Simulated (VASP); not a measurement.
# SrB4Pt (P4/mmm) in VASP: single point with PBE

Aim: the single point of SrB4Pt with PBE.

Everything below comes from runs of VASP 6.6.1. Logs are shortened: lines on timing, memory, paths and dates and some standing lists are left out, and cuts for length are marked.

### Step 1. The cell of the first run

Symmetry: P4/mmm, No. 123, tetragonal system. The conventional cell has a = 3.135 Å, b = 3.135 Å, c = 8.776 Å, α = 90.00°, β = 90.00°, γ = 90.00°. Within 3.9 Å of Sr (site symmetry 4/mmm) lie 8 B at 2.96 Å and 4 Sr at 3.14 Å. Within 2.1 Å of B (site symmetry 4mm) lie 1 B at 1.60 Å. B (site symmetry 4mm) has 2 B at 1.60 to 1.64 Å within 2.1 Å. Pt (site symmetry 4/mmm) has 16 B at 2.36 to 3.29 Å and 4 Pt at 3.14 Å within 3.3 Å.

The cell was generated, and may not be a known phase.

### Step 2. Single point, PBE

Contents of INCAR:

```
SYSTEM = SrB4Pt
PREC = Accurate ; ENCUT = 500
EDIFF = 1E-6 ; ISMEAR = 0
SIGMA = 0.1 ; LREAL = .False.
LASPH = .True. ; NELM = 120
ALGO = Normal ; ISIF = 2
LWAVE = .False. ; LCHARG = .False.
GGA = PE ; NBANDS = 25
GGA_COMPAT = .False.
```

Contents of KPOINTS:

```
Automatic mesh
0
Gamma
  6 6 2
  0 0 0
```

Contents of POSCAR:

```
SrB4Pt
1.0
    3.1354781744      0.0000000000      0.0000000000
    0.0000000000      3.1354781744      0.0000000000
    0.0000000000      0.0000000000      8.7763606640
Sr B Pt
1 4 1
Direct
    0.0000000000      0.0000000000      0.5000000000
    0.5000000000      0.5000000000      0.2762808863
    0.5000000000      0.5000000000      0.9063693733
    0.5000000000      0.5000000000      0.0936306267
    0.5000000000      0.5000000000      0.7237191137
    0.0000000000      0.0000000000      0.0000000000
```

Potentials or basis: VASP PAW PBE potentials, release 64 (Sr_sv, B, Pt).

Command:

```
$ cat potpaw_PBE.64/Sr_sv/POTCAR potpaw_PBE.64/B/POTCAR potpaw_PBE.64/Pt/POTCAR > POTCAR
$ mpirun -np 1 vasp_std > vasp.out
```

OUTCAR:

```text
SYSTEM = SrB4Pt
   PREC = Accurate
   ENCUT = 500
   EDIFF = 1E-6
   ISMEAR = 0
   LREAL = .False.
   LASPH = .True.
   NELM = 120
   ISIF = 2
   GGA = PE

 ion  position               nearest neighbor table
   1  0.000  0.000  0.500-   2 2.96   5 2.96   2 2.96   5 2.96   2 2.96   5 2.96   2 2.96   5 2.96

   2  0.500  0.500  0.276-   4 1.60   1 2.96   1 2.96   1 2.96   1 2.96
   3  0.500  0.500  0.906-   5 1.60   4 1.64   6 2.36   6 2.36   6 2.36   6 2.36
   4  0.500  0.500  0.094-   2 1.60   3 1.64   6 2.36   6 2.36   6 2.36   6 2.36
   5  0.500  0.500  0.724-   3 1.60   1 2.96   1 2.96   1 2.96   1 2.96
   6  0.000  0.000  0.000-   3 2.36   4 2.36   3 2.36   4 2.36   3 2.36   4 2.36   3 2.36   4 2.36

  LATTYP: Found a simple tetragonal cell.
 ALAT       =     3.1354781744
 C/A-ratio  =     2.7990501531

  Lattice vectors:

 A1 = (   3.1354781744,   0.0000000000,   0.0000000000)
 A2 = (   0.0000000000,   3.1354781744,   0.0000000000)
 A3 = (   0.0000000000,   0.0000000000,   8.7763606640)

Analysis of symmetry for initial positions (statically):
=====================================================================
 Subroutine PRICEL returns:
 Original cell was already a primitive cell.

 Routine SETGRP: Setting up the symmetry group for a
 simple tetragonal supercell.

 Subroutine GETGRP returns: Found 16 space group operations
 (whereof 16 operations were pure point group operations)
 out of a pool of 16 trial point group operations.

The static configuration has the point symmetry D_4h.

Analysis of symmetry for dynamics (positions and initial velocities):
=====================================================================
 Subroutine PRICEL returns:
 Original cell was already a primitive cell.

 Routine SETGRP: Setting up the symmetry group for a
 simple tetragonal supercell.

 Subroutine GETGRP returns: Found 16 space group operations
 (whereof 16 operations were pure point group operations)
 out of a pool of 16 trial point group operations.

The dynamic configuration has the point symmetry D_4h.

 Subroutine INISYM returns: Found 16 space group operations
 (whereof 16 operations are pure point group operations),
 and found     1 'primitive' translations

----------------------------------------------------------------------------------------

                                     Primitive cell

  volume of cell :      86.2824

  direct lattice vectors                    reciprocal lattice vectors
     3.135478174  0.000000000  0.000000000     0.318930621  0.000000000  0.000000000
     0.000000000  3.135478174  0.000000000     0.000000000  0.318930621  0.000000000
     0.000000000  0.000000000  8.776360664     0.000000000  0.000000000  0.113942446

  length of vectors
     3.135478174  3.135478174  8.776360664     0.318930621  0.318930621  0.113942446

  position of ions in fractional coordinates (direct lattice)
     0.000000000  0.000000000  0.500000000
     0.500000000  0.500000000  0.276280886
     0.500000000  0.500000000  0.906369373
     0.500000000  0.500000000  0.093630627
     0.500000000  0.500000000  0.723719114
     0.000000000  0.000000000  0.000000000

  ion indices of the primitive-cell ions
   primitive index   ion index
                 1           1
                 2           2
                 3           3
                 4           4
                 5           5
                 6           6

----------------------------------------------------------------------------------------

 KPOINTS: Automatic mesh

Automatic generation of k-mesh.
 Grid dimensions read from file:
 generate k-points for:    6    6    2

 Generating k-lattice:

  Cartesian coordinates                     Fractional coordinates (reciprocal lattice)
     0.053155103  0.000000000  0.000000000     0.166666667  0.000000000  0.000000000
     0.000000000  0.053155103  0.000000000     0.000000000  0.166666667  0.000000000
     0.000000000  0.000000000  0.056971223     0.000000000  0.000000000  0.500000000

  Length of vectors
     0.053155103  0.053155103  0.056971223

  Shift w.r.t. Gamma in fractional coordinates (k-lattice)
     0.000000000  0.000000000  0.000000000

 Subroutine IBZKPT returns following result:
 ===========================================

 Found     20 irreducible k-points:

 Following reciprocal coordinates:
            Coordinates               Weight
  0.000000  0.000000  0.000000      1.000000
  0.166667  0.000000  0.000000      4.000000
  0.333333  0.000000  0.000000      4.000000
  0.500000  0.000000  0.000000      2.000000
  0.166667  0.166667  0.000000      4.000000
  0.333333  0.166667  0.000000      8.000000
[... 12 lines left out ...]
  0.500000  0.333333  0.500000      4.000000
  0.500000  0.500000  0.500000      1.000000
   k-points           NKPTS =     20   k-points in BZ     NKDIM =     20   number of bands    NBANDS=     25
   number of dos      NEDOS =    301   number of ions     NIONS =      6
   total plane-waves  NPLWV =  36864
   dimension x,y,z NGX =    24 NGY =   24 NGZ =   64
   dimension x,y,z NGXF=    48 NGYF=   48 NGZF=  128
   ions per type =               1   4   1
   NGX,Y,Z   is equivalent  to a cutoff of  12.73, 12.73, 12.12 a.u.
   NGXF,Y,Z  is equivalent  to a cutoff of  25.45, 25.45, 24.25 a.u.
 SYSTEM =  SrB4Pt
   PREC   = accura    normal or accurate (medium, high low for compatibility)
   ISTART =      0    job   : 0-new  1-cont  2-samecut
   ICHARG =      2    charge: 1-file 2-atom 10-const
   ISPIN  =      1    spin polarized calculation?
   LNONCOLLINEAR =      F non collinear calculations
   LSORBIT =      F    spin-orbit coupling
   LASPH  =      T    aspherical Exc in radial PAW
   ENCUT  =  500.0 eV  36.75 Ry    6.06 a.u.   5.72  5.72 16.00*2*pi/ulx,y,z
   NELM   =    120;   NELMIN=  2; NELMDL= -5     # of ELM steps
   EDIFF  = 0.1E-05   stopping-criterion for ELM
   LREAL  =      F    real-space projection
   EDIFFG = 0.1E-04   stopping-criterion for IOM
   NSW    =      0    number of steps for IOM
   IBRION =     -1    ionic relax: 0-MD 1-quasi-New 2-CG
   NFREE  =      0    steps in history (QN), initial steepest desc. (CG)
   ISIF   =      2    stress and relaxation
   ISYM   =      2    0-nonsym 1-usesym 2-fastsym
   POTIM  = 0.5000    time-step for ionic-motion
   TEBEG  =    0.0;   TEEND  =   0.0 temperature during run
   PSTRESS=    0.0 pullay stress
   NELECT =      32.0000    total number of electrons
   NUPDOWN=      -1.0000    fix difference up-down
   EMIN   =  10.00;   EMAX   =-10.00  energy-range for DOS
   EFERMI =   0.00;   METHOD = LEGACY
   ISMEAR =     0;   SIGMA  =   0.10  broadening in eV -4-tet -1-fermi 0-gaus
   EFERMI_NEDOS =   21; number of points for ismear=-14 and -15
   IALGO  =     38    algorithm
   IMIX   =      4    mixing-type and parameters
     AMIX     =   0.40;   BMIX     =  1.00
     AMIX_MAG =   1.60;   BMIX_MAG =  1.00
  volume/ion in A,a.u.               =      14.38        97.04
  Fermi-wavevector in a.u.,A,eV,Ry     =   1.176208  2.222711 18.823189  1.383465
  Thomas-Fermi vector in A             =   2.312576
   LORBIT       =      0    0 simple, 1 ext, 2 COOP (PROOUT), +10 PAW based schemes
   GGA     = PE    functional components
   LHFCALC =     F    Hartree Fock is set to
   AEXX    =    0.0000 exact exchange contribution
   IVDW    =     0    specifies the selected vdW correction
   LEPSILON=     F    determine dielectric tensor
   LRPA    =     F    only Hartree local field effects (RPA)
 non-spin polarized calculation
 Gauss-broadening in eV      SIGMA  =   0.10
  energy-cutoff  :      500.00
  volume of cell :       86.28
 maximum number of plane-waves:      2212
 NGX is ok and might be reduce to    24

 number of electron      32.0000002 magnetization

 Free energy of the ion-electron system (eV)
  ---------------------------------------------------
  ext. energy  EPLUGINS =         0.00000000
  ---------------------------------------------------
  free energy    TOTEN  =       -30.11022862 eV

  energy without entropy =      -30.10133379  energy(sigma->0) =      -30.10578120

 E-fermi :   4.6817     XC(G=0): -10.5232

 val. band max:        4.6663222296   @ k =   0.1667   0.1667   0.0000
 cond. band min:       4.7192014457   @ k =   0.1667   0.1667   0.5000
 fundamental gap:      0.0528792162
 Fermi energy:         4.6816840506

 k-point     1 :       0.0000    0.0000    0.0000
  band No.  band energies     occupation
      1     -30.4335      2.00000
      2     -12.4952      2.00000
      3     -11.7891      2.00000
      4     -11.7891      2.00000
      5      -7.8603      2.00000
      6      -4.0853      2.00000
[... 17 lines left out ...]
     24       9.7433      0.00000
     25      11.6635      0.00000

 k-point     2 :       0.1667    0.0000    0.0000
  band No.  band energies     occupation
      1     -30.3860      2.00000
      2     -12.4234      2.00000
      3     -12.2385      2.00000
      4     -11.7493      2.00000
      5      -7.4313      2.00000
      6      -3.9553      2.00000
[... 17 lines left out ...]
     24      11.2535      0.00000
     25      11.5351      0.00000

 k-point     3 :       0.3333    0.0000    0.0000
  band No.  band energies     occupation
      1     -30.2889      2.00000
      2     -13.0390      2.00000
      3     -12.2744      2.00000
      4     -11.6684      2.00000
      5      -6.2655      2.00000
      6      -3.6793      2.00000
[... 17 lines left out ...]
     24      11.5163      0.00000
     25      12.4028      0.00000

 k-point     4 :       0.5000    0.0000    0.0000
  band No.  band energies     occupation
      1     -30.2391      2.00000
      2     -13.4023      2.00000
      3     -12.1970      2.00000
      4     -11.6272      2.00000
      5      -5.1681      2.00000
      6      -3.5344      2.00000
[... 17 lines left out ...]
     24      12.1118      0.00000
     25      12.2831      0.00000

 k-point     5 :       0.1667    0.1667    0.0000
  band No.  band energies     occupation
      1     -30.3391      2.00000
      2     -12.3551      2.00000
      3     -12.2244      2.00000
      4     -12.1499      2.00000
      5      -7.0496      2.00000
      6      -3.7956      2.00000
[... 17 lines left out ...]
     24      10.7154      0.00000
     25      11.9417      0.00000

 k-point     6 :       0.3333    0.1667    0.0000
  band No.  band energies     occupation
      1     -30.2432      2.00000
      2     -12.9725      2.00000
      3     -12.2137      2.00000
      4     -12.0811      2.00000
      5      -6.0879      2.00000
      6      -3.4432      2.00000
[... 17 lines left out ...]
     24      10.9473      0.00000
     25      11.3966      0.00000
[... 281 lines left out ...]
 k-point    17 :       0.5000    0.1667    0.5000
  band No.  band energies     occupation
      1     -30.1941      2.00000
      2     -13.3283      2.00000
      3     -12.1406      2.00000
      4     -12.0289      2.00000
      5      -5.3849      2.00000
      6      -3.1897      2.00000
[... 17 lines left out ...]
     24      11.3311      0.00000
     25      12.0345      0.00000

 k-point    18 :       0.3333    0.3333    0.5000
  band No.  band energies     occupation
      1     -30.1499      2.00000
      2     -12.8630      2.00000
      3     -12.7989      2.00000
      4     -12.0888      2.00000
      5      -5.8389      2.00000
      6      -2.8477      2.00000
[... 17 lines left out ...]
     24      10.6711      0.00000
     25      10.6904      0.00000

 k-point    19 :       0.5000    0.3333    0.5000
  band No.  band energies     occupation
      1     -30.1022      2.00000
      2     -13.1743      2.00000
      3     -12.7585      2.00000
      4     -12.0242      2.00000
      5      -5.7805      2.00000
      6      -2.4332      2.00000
[... 17 lines left out ...]
     24       9.8299      0.00000
     25      10.8426      0.00000

 k-point    20 :       0.5000    0.5000    0.5000
  band No.  band energies     occupation
      1     -30.0552      2.00000
      2     -13.0942      2.00000
      3     -13.0942      2.00000
      4     -11.9644      2.00000
      5      -5.9676      2.00000
      6      -1.6979      2.00000
[... 17 lines left out ...]
     24      10.9350      0.00000
     25      10.9353      0.00000

------------------------ aborting loop because EDIFF is reached ----------------------------------------

  FORCE on cell =-STRESS in cart. coord.  units (eV):
  Direction    XX          YY          ZZ          XY          YZ          ZX
  --------------------------------------------------------------------------------------
  -------------------------------------------------------------------------------------
  Total        0.0607361      0.0607361     -0.0466661     -0.0000000      0.0000000      0.0000000
  in kB        1.1278092      1.1278092     -0.8665434     -0.0000000      0.0000000      0.0000000
  external PRESSURE =       0.4630250 kB  Pullay stress =       0.0000000 kB

 VOLUME and BASIS-vectors are now :
 -----------------------------------------------------------------------------
  energy-cutoff  :      500.00
  volume of cell :       86.28
      direct lattice vectors                 reciprocal lattice vectors
     3.135478174  0.000000000  0.000000000     0.318930621  0.000000000  0.000000000
     0.000000000  3.135478174  0.000000000     0.000000000  0.318930621  0.000000000
     0.000000000  0.000000000  8.776360664     0.000000000  0.000000000  0.113942446

 POSITION                                       TOTAL-FORCE (eV/Angst)
 -----------------------------------------------------------------------------------
      0.00000      0.00000      4.38818         0.000000      0.000000      0.000000
      1.56774      1.56774      2.42474        -0.000000     -0.000000     -0.019544
      1.56774      1.56774      7.95462         0.000000      0.000000     -0.020729
      1.56774      1.56774      0.82174         0.000000      0.000000      0.020729
      1.56774      1.56774      6.35162         0.000000     -0.000000      0.019544
      0.00000      0.00000      0.00000         0.000000      0.000000      0.000000
 -----------------------------------------------------------------------------------
    total drift:                                0.000000     -0.000000     -0.000000

  FREE ENERGIE OF THE ION-ELECTRON SYSTEM (eV)
  ---------------------------------------------------
  free  energy   TOTEN  =       -30.1102286158 eV

  energy  without entropy=      -30.1013337938  energy(sigma->0) =      -30.10578120
```

It took 53 s on 1 thread of Intel Xeon 8481C, shared host; peak memory 0.21 GiB.

Results:

| Item | Value |
| --- | --- |
| Free energy | -30.1102 eV |
| Pressure | 0.0 GPa |
| Largest force | 0.021 eV/Å |
| Band gap on the k mesh | zero (bands 16 and 17 overlap by 1.44 eV) |

Forces on the atoms (eV/Å):
```
Sr   0.000  0.000  0.000
B    0.000  0.000 -0.020
B    0.000  0.000 -0.021
B    0.000  0.000  0.021
B    0.000  0.000  0.020
Pt   0.000  0.000  0.000
```

Stress tensor (GPa, compression positive):
```
 0.11  0.00  0.00
 0.00  0.11  0.00
 0.00  0.00 -0.09
```

Levels at points of the mesh, in eV from the Fermi level:
| k point | band 12 | band 13 | band 14 | band 15 | band 16 | band 17 | band 18 | band 19 | band 20 | band 21 |
| --- | --- | --- | --- | --- | --- | --- | --- | --- | --- | --- |
| (0.00, 0.00, 0.00) | -3.02 | -2.45 | -1.32 | -0.41 | -0.41 | 1.53 | 2.00 | 2.49 | 2.49 | 4.38 |
| (0.50, 0.00, 0.00) | -2.76 | -2.54 | -1.63 | -1.45 | -1.41 | -0.50 | 2.67 | 2.70 | 2.79 | 3.05 |
| (0.50, 0.50, 0.00) | -2.72 | -2.43 | -1.55 | -0.92 | -0.92 | -0.48 | 0.83 | 0.83 | 1.49 | 1.56 |
| (0.00, 0.00, 0.50) | -3.02 | -2.49 | -0.78 | -0.44 | -0.44 | 1.53 | 1.55 | 2.92 | 2.92 | 3.62 |
| (0.50, 0.00, 0.50) | -3.25 | -2.54 | -2.14 | -1.57 | -1.01 | 0.67 | 1.15 | 2.35 | 3.27 | 3.38 |
| (0.50, 0.50, 0.50) | -2.99 | -2.42 | -1.55 | -0.46 | -0.46 | -0.17 | 0.14 | 0.14 | 1.49 | 1.65 |

Caveat: spin-orbit coupling is left out, which moves the levels of the heavy elements.

The gap in the log of VASP goes by the Fermi energy; the results here count the filled bands.